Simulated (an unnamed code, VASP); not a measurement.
## SiC in VASP and in the unnamed code

File POSCAR:

```
SiC
1.0
    3.0830000000      0.0000000000      0.0000000000
   -1.5415000000      2.6699563199      0.0000000000
    0.0000000000      0.0000000000     28.0000000000
C Si
1 1
Direct
    0.3333333333      0.6666666667      0.5153035714
    0.6666666667      0.3333333333      0.4846964286
```

The input INCAR.step1:

```
SYSTEM = SiC
PREC = Accurate ; ENCUT = 580
ISMEAR = 0 ; SIGMA = 0.02
LREAL = .False. ; LASPH = .True.
NELM = 120 ; LDIPOL = .True.
IDIPOL = 3 ; DIPOL = 0.5 0.5 0.500
NBANDS = 11 ; GGA = PE
ALGO = Normal ; EDIFF = 1E-5
LWAVE = .True. ; LCHARG = .False.
GGA_COMPAT = .False. ; NELMDL = -8
```

File INCAR.step2:

```
SYSTEM = SiC
PREC = Accurate ; ENCUT = 580
EDIFF = 1E-6 ; ISMEAR = 0
SIGMA = 0.02 ; LREAL = .False.
LASPH = .True. ; NELM = 120
ALGO = Normal ; ISIF = 2
LWAVE = .False. ; LCHARG = .True.
LDIPOL = .True. ; IDIPOL = 3
DIPOL = 0.5 0.5 0.500 ; METAGGA = R2SCAN
LMIXTAU = .True. ; LELF = .True.
LVHAR = .True. ; LVACPOTAV = .True.
NBANDS = 11 ; ISTART = 1
GGA_COMPAT = .False.
```

KPOINTS

```
regular mesh
0
Gamma
  9 9 1
  0 0 0
```

Input for the unnamed code:

```yaml
crystal:
  lattice:
    - [3.083, 0.0, 0.0]
    - [-1.5415, 2.6699563199, 0.0]
    - [0.0, 0.0, 28.0]
  atoms:
    - { symbol: C, position: [0.3333333333, 0.6666666667, 0.5153035714] }
    - { symbol: Si, position: [0.6666666667, 0.3333333333, 0.4846964286] }
  periodic: [true, true, false]
basis:
  ecutwfc: 500
kpoints:
  mp_grid: { grid: [9, 9, 1] }
hamiltonian:
  xc: r2scan
scf:
  occupations: { method: gaussian, width: 0.02 }
output:
  forces: true
  stress: true
  eigenvalues: true
  write_density: true
  write_potential: true
  elf: true
  volumetric_format: npy
```

Alike in both runs: task single point; functional r2SCAN; k mesh 9 × 9 × 1; occupations gaussian, width 0.02 eV; no spin polarisation.

```csv
,VASP,unnamed code
version,VASP 6.6.1,unnamed code
potentials or method,"VASP PAW PBE potentials, release 64 (C, Si), cutoff 580 eV","scalar-relativistic, plane waves, PAW"
valence electrons in the cell,8,8
```

```csv
,VASP,unnamed code,unnamed code less VASP
gap on the k mesh at the Fermi level (eV),none,none,-
rms of the force components (eV/Å),3.470,3.485,+0.0150
"work function, face that differs most (eV)",3.36,3.33,-0.028
```

VASP's potentials were made for PBE, not for r2SCAN. Atom by atom the forces differ by 0.015 eV/Å (rms over components). A gap of «none» marks a metal or a gap that the smearing closes. The unnamed code's warnings: xc potential rough in thin density.

Cost of the runs:

|  | VASP | unnamed code |
| --- | --- | --- |
| wall time | not given | 16 s |
| run on | 1 core | 1 thread |
| processor | Intel Xeon 6975P-C (Granite Rapids) | Arm Neoverse V1 |
| launch command | `mpirun -np 1 vasp_std > vasp.out` | `dft run input.yaml --threads 1 --pin off --max-ram 3072MiB --backend cpu --events-out ev --progress --plain --runs-dir out` |

Each time is that of a single run on a shared host, so it is rough. A time includes anything else that the run computed. The unnamed code was a development build.
